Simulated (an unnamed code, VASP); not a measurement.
One calculation of BC2, two programs

File INCAR:

```
PREC = Accurate
ENCUT = 520
EDIFF = 1E-7
ISMEAR = 0
SIGMA = 0.1
LREAL = F
LASPH = T
NELM = 150
ALGO = Normal
ISIF = 2
LWAVE = F
LCHARG = F
ISPIN = 2
MAGMOM = 0.2 0.2 0.2 0.2 0.2 0.2
LORBIT = 11
GGA = PE
NBANDS = 24
```

The input KPOINTS:

```
Automatic mesh
0
Gamma
  14 14 14
```

POSCAR

```
BC2
1.0
   -1.9291600169      1.9291600169      2.4854953361
    1.9291600169     -1.9291600169      2.4854953361
    1.9291600169      1.9291600169     -2.4854953361
B C
2 4
Direct
    0.2500000000      0.2500000000      0.0000000000
    0.7500000000      0.7500000000      0.0000000000
    0.6331610057      0.1331610057      0.7663220115
    0.1331610057      0.3668389943      0.5000000000
    0.3668389943      0.8668389943      0.2336779885
    0.8668389943      0.6331610057      0.5000000000
```

Input for the unnamed code:

```yaml
crystal:
  lattice:
    - [-1.9291600169, 1.9291600169, 2.4854953361]
    - [1.9291600169, -1.9291600169, 2.4854953361]
    - [1.9291600169, 1.9291600169, -2.4854953361]
  atoms:
    - { symbol: B, position: [0.25, 0.25, 0.0], spin: 0.2 }
    - { symbol: B, position: [0.75, 0.75, 0.0], spin: 0.2 }
    - { symbol: C, position: [0.6331610057, 0.1331610057, 0.7663220115], spin: 0.2 }
    - { symbol: C, position: [0.1331610057, 0.3668389943, 0.5], spin: 0.2 }
    - { symbol: C, position: [0.3668389943, 0.8668389943, 0.2336779885], spin: 0.2 }
    - { symbol: C, position: [0.8668389943, 0.6331610057, 0.5], spin: 0.2 }
basis:
  ecutwfc: 420
kpoints:
  mp_grid: { grid: [14, 14, 14] }
hamiltonian:
  xc: pbe
scf:
  occupations: { method: gaussian, width: 0.1 }
  algorithm: density_mixing
  lower_state_search: standard
output:
  forces: true
  eigenvalues: true
  stress: true
magnetization:
  spin_polarized: true
```

Alike in both runs: task single point; functional PBE; k mesh 14 × 14 × 14; occupations gaussian, width 0.1 eV; collinear spin.

```csv
,VASP,unnamed code
version,VASP 6.6.1,unnamed code
potentials or method,"VASP PAW PBE potentials, release 64 (B, C)","scalar-relativistic, plane waves, PAW"
plane-wave cutoff (eV),520,420
valence electrons in the cell,22,22
```

VASP gave:

```
gap on the k mesh at the Fermi level (eV)                     : none
pressure (GPa)                                                : 0.3
traceless stress, the component that is largest in VASP (GPa) : -0.18
rms of the force components (eV/Å)                            : 0.021
net moment per atom (μB)                                      : 0.00
```

Question: Which values does the unnamed code return?

Answer: gap on the k mesh at the Fermi level (eV): none; pressure (GPa): 0.0; traceless stress, the component that is largest in VASP (GPa): 0.05; rms of the force components (eV/Å): 0.000; net moment per atom (μB): 0.00.

Atom by atom the forces differ by 0.021 eV/Å (rms over components). A gap of «none» marks a metal or a gap that the smearing closes. The functional is the same, so the differences come from potentials, cutoffs and numerics. The unnamed code's warnings: seeded moment not kept.

Run times:

|  | unnamed code | VASP |
| --- | --- | --- |
| wall time | 44 s | not given |
| run on | 1 thread | 1 core |
| processor | not recorded | Intel Xeon 8259CL |
| launch command | `dft run input.yaml --threads 1 --pin off --max-ram 2560MiB --backend cpu --events-out ev --progress --plain --runs-dir out` | `mpirun -np 1 vasp_std > vasp.out` |

Each time is that of a single run on a shared host, so it is rough. A time includes anything else that the run computed. The unnamed code was a development build.
